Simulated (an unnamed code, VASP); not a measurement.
## Two plane-wave programs on GaBSb2

```xyz
4
Lattice="2.0105 1.1608 6.6608 -2.0105 1.1608 6.6608 0.0000 -2.3216 6.6608" Properties=species:S:1:pos:R:3 pbc="T T T"
B     2.0105    1.1608    6.6415
Ga    0.0000    0.0000    9.9697
Sb    0.0000    0.0000    7.3407
Sb    0.0000    0.0000   17.6784
```

Alike in both runs: task single point; functional PBE; k mesh 6 × 6 × 6; occupations fermi-dirac, width 0.02 eV; collinear spin.

```csv
,VASP,unnamed code
version,VASP 6.6.1,unnamed code
potentials or method,"VASP PAW PBE potentials, release 64 (B, Ga_d, Sb)",plane waves
plane-wave cutoff (eV),500,420
valence electrons in the cell,26,46
```

The unnamed code gave:

```
gap on the k mesh at the Fermi level (eV)                     : none
pressure (GPa)                                                : 1.7
traceless stress, the component that is largest in VASP (GPa) : 0.05
rms of the force components (eV/Å)                            : 0.092
net moment per atom (μB)                                      : 0.00
```

Task: Which values does VASP return?

Result: gap on the k mesh at the Fermi level (eV): none; pressure (GPa): 1.9; traceless stress, the component that is largest in VASP (GPa): 0.10; rms of the force components (eV/Å): 0.090; net moment per atom (μB): 0.00.

Atom by atom the forces differ by 0.013 eV/Å (rms over components). A gap of «none» marks a metal or a gap that the smearing closes. VASP's potentials hold 26 valence electrons a cell and the unnamed code's 46, so a difference there can come from the potentials and not from the codes. The unnamed code's warnings: moment headroom below auto, seeded moment not kept.

Spin-orbit coupling is off throughout.

Cost of the runs:

|  | VASP | unnamed code |
| --- | --- | --- |
| wall time | not given | 15 s |
| run on | 1 core | 4 threads |
| processor | Intel Xeon Platinum 8488C (Sapphire Rapids) | Arm Neoverse N1 |
| launch command | `mpirun -np 1 vasp_std > vasp.out` | `dft run input.yaml --threads 4 --pin off --max-ram 3686MiB --backend cpu --events-out ev --progress --plain --runs-dir out` |

Each time is that of a single run on a host shared with other jobs, which can slow it. A time includes anything else that the run computed. The unnamed code was a development build. These times show the scale of the cost.
